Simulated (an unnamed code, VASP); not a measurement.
One calculation of SrC3, two programs

```
CELL_PARAMETERS angstrom
4.70578 0.00000 0.00000
2.16613 4.37729 0.00000
-0.23356 -1.10392 2.71536
ATOMIC_POSITIONS crystal
Sr 0.11583 0.23175 0.44444
C 0.31807 0.75618 0.59884
C 0.76952 0.90802 0.40390
C 0.35690 0.47311 0.83801
```

Alike in both runs: task relaxation of cell and atoms; functional PBE; k mesh 4 × 4 × 6; occupations gaussian, width 0.1 eV; no spin polarisation.

|  | VASP | unnamed code |
| --- | --- | --- |
| version | VASP 6.6.1 | unnamed code |
| potentials or method | VASP PAW PBE potentials, release 64 (Sr_sv, C), cutoff 600 eV | scalar-relativistic, plane waves, PAW |
| valence electrons in the cell | 22 | 22 |

VASP gave:

- gap on the k mesh at the Fermi level, each at its own relaxed structure (eV): none
- relaxed volume (Å³/atom): 11.06
- relaxed length of the cell vector where the two differ most in proportion (Å): 5.190

Q: Which values does the unnamed code return?

A: gap on the k mesh at the Fermi level, each at its own relaxed structure (eV): none; relaxed volume (Å³/atom): 11.02; relaxed length of the cell vector where the two differ most in proportion (Å): 4.646.

A gap of «none» marks a metal or a gap that the smearing closes. One of these differences is far larger than is usual between the two programs; its cause wasn't traced.

The k mesh is coarse, so the values compare programs but aren't converged. Noted on VASP's run: the volume moved by over 15 %.

Time and hardware:

|  | VASP | unnamed code |
| --- | --- | --- |
| wall time | not given | 162 s |
| run on | 1 core | 1 thread |
| processor | Intel Xeon Platinum 8488C (Sapphire Rapids) | Arm Neoverse V1 |
| launch command | `mpirun -np 1 vasp_std > vasp.out` | `dft run input.yaml --threads 1 --pin off --max-ram 2560MiB --backend cpu --events-out ev --progress --plain --runs-dir out` |

Each run was timed once on a shared host, so it is rough. The unnamed code's time covers its whole relaxation, of 25 steps. The unnamed code was a development build.
